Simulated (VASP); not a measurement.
# MnAl2 (Fm-3m) in VASP: single point with PBE

Aim: the single point of MnAl2 with PBE.

Program: VASP 6.6.1. These are calculated values, not measurements. Logs are shortened: lines on timing, memory, paths and dates and some standing lists are left out, and cuts for length are marked.

### 1 The cell of the first run

The structure is cubic, space group Fm-3m (No. 225). The conventional cell has a = 5.854 Å, b = 5.854 Å, c = 5.854 Å, α = 90.00°, β = 90.00°, γ = 90.00°. Within 3.3 Å of Mn (site symmetry m-3m) lie 8 Al at 2.53 Å. Within 3.3 Å of Al (site symmetry -43m) lie 4 Mn at 2.53 Å and 6 Al at 2.93 Å.

### 2 Single point, PBE

INCAR reads:

```
SYSTEM = MnAl2
  ALGO = Normal
  EDIFF = 1E-6
  ENCUT = 500
  GGA = PE
  GGA_COMPAT = .False.
  ISIF = 2
  ISMEAR = 0
  LASPH = .True.
  LCHARG = .False.
  LREAL = .False.
  LWAVE = .False.
  NBANDS = 16
  NELM = 120
  PREC = Accurate
  SIGMA = 0.0215
```

KPOINTS reads:

```
k-points
0
Gamma
  8 8 8
  0 0 0
```

POSCAR reads:

```
MnAl2
1.0
    0.0000000000      2.9269140000      2.9269140000
    2.9269140000      0.0000000000      2.9269140000
    2.9269140000      2.9269140000      0.0000000000
Mn Al
1 2
Direct
    0.0000000000      0.0000000000      0.0000000000
    0.2500000000      0.2500000000      0.2500000000
    0.7500000000      0.7500000000      0.7500000000
```

Potentials or basis: VASP PAW PBE potentials, release 64 (Mn_pv, Al).

Launch:

```console
$ cat potpaw_PBE.64/Mn_pv/POTCAR potpaw_PBE.64/Al/POTCAR > POTCAR
$ mpirun -np 1 vasp_std > vasp.out
```

OUTCAR:

```text
SYSTEM = MnAl2
   EDIFF = 1E-6
   ENCUT = 500
   GGA = PE
   ISIF = 2
   ISMEAR = 0
   LASPH = .True.
   LREAL = .False.
   NELM = 120
   PREC = Accurate

 ion  position               nearest neighbor table
   1  0.000  0.000  0.000-   3 2.53   3 2.53   3 2.53   2 2.53   3 2.53   2 2.53   2 2.53   2 2.53

   2  0.250  0.250  0.250-   1 2.53   1 2.53   1 2.53   1 2.53   3 2.93   3 2.93   3 2.93   3 2.93
                             3 2.93   3 2.93
   3  0.750  0.750  0.750-   1 2.53   1 2.53   1 2.53   1 2.53   2 2.93   2 2.93   2 2.93   2 2.93
                             2 2.93   2 2.93

  LATTYP: Found a face centered cubic cell.
 ALAT       =     5.8538280000

  Lattice vectors:

 A1 = (   0.0000000000,   2.9269140000,   2.9269140000)
 A2 = (   2.9269140000,   0.0000000000,   2.9269140000)
 A3 = (   2.9269140000,   2.9269140000,   0.0000000000)

Analysis of symmetry for initial positions (statically):
=====================================================================
 Subroutine PRICEL returns:
 Original cell was already a primitive cell.

 Routine SETGRP: Setting up the symmetry group for a
 face centered cubic supercell.

 Subroutine GETGRP returns: Found 48 space group operations
 (whereof 48 operations were pure point group operations)
 out of a pool of 48 trial point group operations.

The static configuration has the point symmetry O_h .

Analysis of symmetry for dynamics (positions and initial velocities):
=====================================================================
 Subroutine PRICEL returns:
 Original cell was already a primitive cell.

 Routine SETGRP: Setting up the symmetry group for a
 face centered cubic supercell.

 Subroutine GETGRP returns: Found 48 space group operations
 (whereof 48 operations were pure point group operations)
 out of a pool of 48 trial point group operations.

The dynamic configuration has the point symmetry O_h .

 Subroutine INISYM returns: Found 48 space group operations
 (whereof 48 operations are pure point group operations),
 and found     1 'primitive' translations

----------------------------------------------------------------------------------------

                                     Primitive cell

  volume of cell :      50.1487

  direct lattice vectors                    reciprocal lattice vectors
     0.000000000  2.926914000  2.926914000    -0.170828388  0.170828388  0.170828388
     2.926914000  0.000000000  2.926914000     0.170828388 -0.170828388  0.170828388
     2.926914000  2.926914000  0.000000000     0.170828388  0.170828388 -0.170828388

  length of vectors
     4.139281475  4.139281475  4.139281475     0.295883447  0.295883447  0.295883447

  position of ions in fractional coordinates (direct lattice)
     0.000000000  0.000000000  0.000000000
     0.250000000  0.250000000  0.250000000
     0.750000000  0.750000000  0.750000000

  ion indices of the primitive-cell ions
   primitive index   ion index
                 1           1
                 2           2
                 3           3

----------------------------------------------------------------------------------------

 KPOINTS: k-points

Automatic generation of k-mesh.
 Grid dimensions read from file:
 generate k-points for:    8    8    8

 Generating k-lattice:

  Cartesian coordinates                     Fractional coordinates (reciprocal lattice)
    -0.021353548  0.021353548  0.021353548     0.125000000  0.000000000  0.000000000
     0.021353548 -0.021353548  0.021353548     0.000000000  0.125000000  0.000000000
     0.021353548  0.021353548 -0.021353548     0.000000000  0.000000000  0.125000000

  Length of vectors
     0.036985431  0.036985431  0.036985431

  Shift w.r.t. Gamma in fractional coordinates (k-lattice)
     0.000000000  0.000000000  0.000000000

 Subroutine IBZKPT returns following result:
 ===========================================

 Found     29 irreducible k-points:

 Following reciprocal coordinates:
            Coordinates               Weight
  0.000000  0.000000  0.000000      1.000000
  0.125000  0.000000  0.000000      8.000000
  0.250000  0.000000  0.000000      8.000000
  0.375000  0.000000  0.000000      8.000000
  0.500000  0.000000  0.000000      4.000000
  0.125000  0.125000  0.000000      6.000000
[... 16 lines left out ...]
  0.500000  0.250000  0.125000     48.000000
 -0.375000  0.250000  0.125000     24.000000
 [... further k-points ...]
   k-points           NKPTS =     29   k-points in BZ     NKDIM =     29   number of bands    NBANDS=     16
   number of dos      NEDOS =    301   number of ions     NIONS =      3
   total plane-waves  NPLWV =  27000
   dimension x,y,z NGX =    30 NGY =   30 NGZ =   30
   dimension x,y,z NGXF=    60 NGYF=   60 NGZF=   60
   ions per type =               1   2
   NGX,Y,Z   is equivalent  to a cutoff of  12.05, 12.05, 12.05 a.u.
   NGXF,Y,Z  is equivalent  to a cutoff of  24.10, 24.10, 24.10 a.u.
 SYSTEM =  MnAl2
   PREC   = accura    normal or accurate (medium, high low for compatibility)
   ISTART =      0    job   : 0-new  1-cont  2-samecut
   ICHARG =      2    charge: 1-file 2-atom 10-const
   ISPIN  =      1    spin polarized calculation?
   LNONCOLLINEAR =      F non collinear calculations
   LSORBIT =      F    spin-orbit coupling
   LASPH  =      T    aspherical Exc in radial PAW
   ENCUT  =  500.0 eV  36.75 Ry    6.06 a.u.   7.55  7.55  7.55*2*pi/ulx,y,z
   NELM   =    120;   NELMIN=  2; NELMDL= -5     # of ELM steps
   EDIFF  = 0.1E-05   stopping-criterion for ELM
   LREAL  =      F    real-space projection
   EDIFFG = 0.1E-04   stopping-criterion for IOM
   NSW    =      0    number of steps for IOM
   IBRION =     -1    ionic relax: 0-MD 1-quasi-New 2-CG
   NFREE  =      0    steps in history (QN), initial steepest desc. (CG)
   ISIF   =      2    stress and relaxation
   ISYM   =      2    0-nonsym 1-usesym 2-fastsym
   POTIM  = 0.5000    time-step for ionic-motion
   TEBEG  =    0.0;   TEEND  =   0.0 temperature during run
   PSTRESS=    0.0 pullay stress
   NELECT =      19.0000    total number of electrons
   NUPDOWN=      -1.0000    fix difference up-down
   EMIN   =  10.00;   EMAX   =-10.00  energy-range for DOS
   EFERMI =   0.00;   METHOD = LEGACY
   ISMEAR =     0;   SIGMA  =   0.02  broadening in eV -4-tet -1-fermi 0-gaus
   EFERMI_NEDOS =   21; number of points for ismear=-14 and -15
   IALGO  =     38    algorithm
   IMIX   =      4    mixing-type and parameters
     AMIX     =   0.40;   BMIX     =  1.00
     AMIX_MAG =   1.60;   BMIX_MAG =  1.00
  volume/ion in A,a.u.               =      16.72       112.81
  Fermi-wavevector in a.u.,A,eV,Ry     =   1.184603  2.238575 19.092834  1.403284
  Thomas-Fermi vector in A             =   2.320814
   LORBIT       =      0    0 simple, 1 ext, 2 COOP (PROOUT), +10 PAW based schemes
   GGA     = PE    functional components
   LHFCALC =     F    Hartree Fock is set to
   AEXX    =    0.0000 exact exchange contribution
   IVDW    =     0    specifies the selected vdW correction
   LEPSILON=     F    determine dielectric tensor
   LRPA    =     F    only Hartree local field effects (RPA)
 non-spin polarized calculation
 Gauss-broadening in eV      SIGMA  =   0.02
  energy-cutoff  :      500.00
  volume of cell :       50.15
 maximum number of plane-waves:      1287
   NGX = 15   NGY = 15   NGZ = 15

 number of electron      18.9999994 magnetization

 Free energy of the ion-electron system (eV)
  ---------------------------------------------------
  ext. energy  EPLUGINS =         0.00000000
  ---------------------------------------------------
  free energy    TOTEN  =       -15.73723169 eV

  energy without entropy =      -15.73565266  energy(sigma->0) =      -15.73644218

 E-fermi :   6.3300     XC(G=0): -10.4178

 val. band max:        6.3261278017   @ k =   0.3750   0.3750   0.0000
 cond. band min:       6.3456603328   @ k =   0.5000   0.2500   0.1250
 fundamental gap:      0.0195325312
 Fermi energy:         6.3299707902

 k-point     1 :       0.0000    0.0000    0.0000
  band No.  band energies     occupation
      1     -40.7716      2.00000
      2     -40.7716      2.00000
      3     -40.7716      2.00000
      4      -2.6550      2.00000
      5       4.5519      2.00000
      6       4.5519      2.00000
[... 8 lines left out ...]
     15      11.4828      0.00000
     16      11.4828      0.00000

 k-point     2 :       0.1250    0.0000    0.0000
  band No.  band energies     occupation
      1     -40.7720      2.00000
      2     -40.7717      2.00000
      3     -40.7717      2.00000
      4      -2.4498      2.00000
      5       4.2418      2.00000
      6       4.6163      2.00000
[... 8 lines left out ...]
     15      12.1877      0.00000
     16      12.9200      0.00000

 k-point     3 :       0.2500    0.0000    0.0000
  band No.  band energies     occupation
      1     -40.7728      2.00000
      2     -40.7718      2.00000
      3     -40.7718      2.00000
      4      -1.8437      2.00000
      5       3.3387      2.00000
      6       4.7562      2.00000
[... 8 lines left out ...]
     15      11.8617      0.00000
     16      12.6404      0.00000

 k-point     4 :       0.3750    0.0000    0.0000
  band No.  band energies     occupation
      1     -40.7736      2.00000
      2     -40.7719      2.00000
      3     -40.7719      2.00000
      4      -0.8724      2.00000
      5       1.9816      2.00000
      6       4.8429      2.00000
[... 8 lines left out ...]
     15      11.4558      0.00000
     16      12.4220      0.00000

 k-point     5 :       0.5000    0.0000    0.0000
  band No.  band energies     occupation
      1     -40.7738      2.00000
      2     -40.7720      2.00000
      3     -40.7720      2.00000
      4       0.1547      2.00000
      5       0.7738      2.00000
      6       4.8556      2.00000
[... 8 lines left out ...]
     15      11.3362      0.00000
     16      12.4186      0.00000

 k-point     6 :       0.1250    0.1250    0.0000
  band No.  band energies     occupation
      1     -40.7720      2.00000
      2     -40.7718      2.00000
      3     -40.7718      2.00000
      4      -2.3813      2.00000
      5       4.2773      2.00000
      6       4.5894      2.00000
[... 8 lines left out ...]
     15      12.5419      0.00000
     16      13.3236      0.00000
[... 267 lines left out ...]
 k-point    21 :       0.5000    0.5000    0.0000
  band No.  band energies     occupation
      1     -40.7739      2.00000
      2     -40.7725      2.00000
      3     -40.7725      2.00000
      4       1.0934      2.00000
      5       2.0013      2.00000
      6       3.0657      2.00000
[... 8 lines left out ...]
     15      15.5297      0.00000
     16      17.5273      0.00000

 k-point    22 :       0.3750    0.2500    0.1250
  band No.  band energies     occupation
      1     -40.7730      2.00000
      2     -40.7722      2.00000
      3     -40.7720      2.00000
      4      -1.3106      2.00000
      5       3.2500      2.00000
      6       4.3986      2.00000
[... 8 lines left out ...]
     15      12.6702      0.00000
     16      13.6732      0.00000

 k-point    23 :       0.5000    0.2500    0.1250
  band No.  band energies     occupation
      1     -40.7734      2.00000
      2     -40.7725      2.00000
      3     -40.7721      2.00000
      4      -0.3530      2.00000
      5       2.2892      2.00000
      6       4.1540      2.00000
[... 8 lines left out ...]
     15      13.0508      0.00000
     16      14.1938      0.00000

 k-point    24 :      -0.3750    0.2500    0.1250
  band No.  band energies     occupation
      1     -40.7736      2.00000
      2     -40.7726      2.00000
      3     -40.7722      2.00000
      4       0.6963      2.00000
      5       1.1520      2.00000
      6       4.1543      2.00000
[... 8 lines left out ...]
     15      14.1810      0.00000
     16      14.4364      0.00000

 [... further k-points ...]

------------------------ aborting loop because EDIFF is reached ----------------------------------------

  FORCE on cell =-STRESS in cart. coord.  units (eV):
  Direction    XX          YY          ZZ          XY          YZ          ZX
  --------------------------------------------------------------------------------------
  -------------------------------------------------------------------------------------
  Total       -1.4647390     -1.4647390     -1.4647390     -0.0000000     -0.0000000      0.0000000
  in kB      -46.7962374    -46.7962374    -46.7962374     -0.0000000     -0.0000000      0.0000000
  external PRESSURE =     -46.7962374 kB  Pullay stress =       0.0000000 kB

 VOLUME and BASIS-vectors are now :
 -----------------------------------------------------------------------------
  energy-cutoff  :      500.00
  volume of cell :       50.15
      direct lattice vectors                 reciprocal lattice vectors
     0.000000000  2.926914000  2.926914000    -0.170828388  0.170828388  0.170828388
     2.926914000  0.000000000  2.926914000     0.170828388 -0.170828388  0.170828388
     2.926914000  2.926914000  0.000000000     0.170828388  0.170828388 -0.170828388

 POSITION                                       TOTAL-FORCE (eV/Angst)
 -----------------------------------------------------------------------------------
      0.00000      0.00000      0.00000        -0.000000      0.000000     -0.000000
      1.46346      1.46346      1.46346         0.000000      0.000000      0.000000
      4.39037      4.39037      4.39037        -0.000000     -0.000000     -0.000000
 -----------------------------------------------------------------------------------
    total drift:                                0.000000     -0.000000     -0.000000

  FREE ENERGIE OF THE ION-ELECTRON SYSTEM (eV)
  ---------------------------------------------------
  free  energy   TOTEN  =       -15.7372316922 eV

  energy  without entropy=      -15.7356526611  energy(sigma->0) =      -15.73644218
```

Run time: 20 s. Hardware: 1 thread of Intel Xeon Platinum 8259CL at 2.50GHz (Skylake/Cascade Lake), shared host; peak memory 0.17 GiB.

Results:

```
Free energy            : -15.7372 eV
Pressure               : -4.7 GPa
Band gap on the k mesh : zero (an odd number of electrons rules out a gap without spin polarisation)
```

Levels at points of the mesh, in eV from the Fermi level:
```csv
k point,band 6,band 7,band 8,band 9,band 10,band 11,band 12,band 13
"(0.00, 0.00, 0.00)",-1.78,-1.78,-0.35,-0.35,4.14,4.35,4.35,4.35
"(0.50, 0.00, 0.00)",-1.47,-1.47,-0.43,-0.10,-0.10,1.68,1.68,4.68
"(0.50, 0.50, 0.00)",-3.26,-0.99,-0.99,-0.38,-0.29,-0.29,0.12,3.44
```

Caveat: the cell stands under tension; the run has no spin polarisation. Spin polarisation is off, so any magnetic state and its effect on volume and gap are missing.
